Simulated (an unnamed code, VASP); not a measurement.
## Two plane-wave programs on HC12

```xyz
13
Lattice="4.9312 0.0000 0.0000 0.0000 4.0099 0.0000 0.0000 0.0000 21.6014" Properties=species:S:1:pos:R:3 pbc="T T T"
C     1.2328    1.5145    4.0000
C     3.6984    1.5145    4.0000
C     0.0000    1.8930    4.6020
C     2.4656    1.8930    4.6020
C     0.0000    2.6503    5.8068
C     2.4656    2.6503    5.8068
C     1.2328    3.0089    6.3993
C     3.6984    3.0089    6.3993
C     1.2328    3.7745    7.6744
C     3.6984    3.7745    7.6744
C     0.0000    0.0940    8.2014
C     2.4656    0.0940    8.2014
H     0.4109    3.4355   11.0014
```

Alike in both runs: task single point; functional PBE; dispersion D3(BJ); k mesh 6 × 7 × 1; occupations gaussian, width 0.05 eV; collinear spin.

```csv
,VASP,unnamed code
version,VASP 6.6.1,unnamed code
potentials or method,"VASP PAW PBE potentials, release 64 (C, H)","scalar-relativistic, plane waves, PAW"
plane-wave cutoff (eV),520,420
valence electrons in the cell,49,49
```

```csv
,VASP,unnamed code,unnamed code less VASP
gap on the k mesh at the Fermi level (eV),0.05,0.62,+0.565
least direct gap on the mesh (eV),0.05,0.64,+0.585
rms of the force components (eV/Å),1.049,1.065,+0.0163
net moment per atom (μB),0.23,0.08,-0.154
size of the moment on the site where the two differ most (μB),0.37,0.83,+0.455
```

The net moments are unlike, so the other rows may belong to different states. Site moments also hang on the region over which each program counts them. Atom by atom the forces differ by 0.063 eV/Å (rms over components).

Time and hardware:

|  | VASP | unnamed code |
| --- | --- | --- |
| wall time | not given | 54 s |
| run on | 4 cores (one MPI rank each) | 2 threads |
| processor | virtual AMD Turin | Arm Neoverse V2 |
| launch command | `mpirun -np 4 vasp_std > vasp.out` | `dft run input.yaml --threads 2 --pin off --max-ram 6144MiB --backend cpu --events-out ev --progress --plain --runs-dir out` |

Each run was timed once on a shared host, so it is rough. A time includes anything else that the run computed. The unnamed code was a development build.
